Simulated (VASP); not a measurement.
AlCu3, 4 atoms in the cell. Symmetry: Pm-3m, No. 221, cubic system. Conventional cell: a = 4.547 Å, b = 4.547 Å, c = 4.547 Å, α = 90.00°, β = 90.00°, γ = 90.00°. Al (site symmetry m-3m) has 6 Cu at 2.27 Å within 3.0 Å. Cu (site symmetry 4/mmm) has 2 Al at 2.27 Å within 3.0 Å. 

* Program: VASP 6.6.1
* Task: relaxation of cell and atoms
* Functional: PBEsol
* Potentials or basis: VASP PAW PBE potentials, release 64 (Al, Cu)
* Cutoff: 600 eV
* k mesh: 5 × 5 × 5
* Occupations: gaussian, width 0.05 eV
* Spin: no spin polarisation
* Dipole correction: no
* Further INCAR settings: ALGO = Normal; EDIFF = 1e-07; IBRION = 2; EDIFFG = -0.03; NSW = 60; ISIF = 3

Potentials or basis: VASP PAW PBE potentials, release 64 (Al, Cu).

The run is started by

```sh
$ cat potpaw_PBE.64/Al/POTCAR potpaw_PBE.64/Cu/POTCAR > POTCAR
$ mpirun -np 1 vasp_std > vasp.out
```

Hardware: 1 thread of Intel Xeon 8481C, on a shared host.

Q: Estimate the wall time of this run.

A: It took 32 s on 1 thread of Intel Xeon 8481C, with other jobs on the host, peak memory 0.22 GiB. Counts: scf iterations 24, k points 10, ion steps 2.
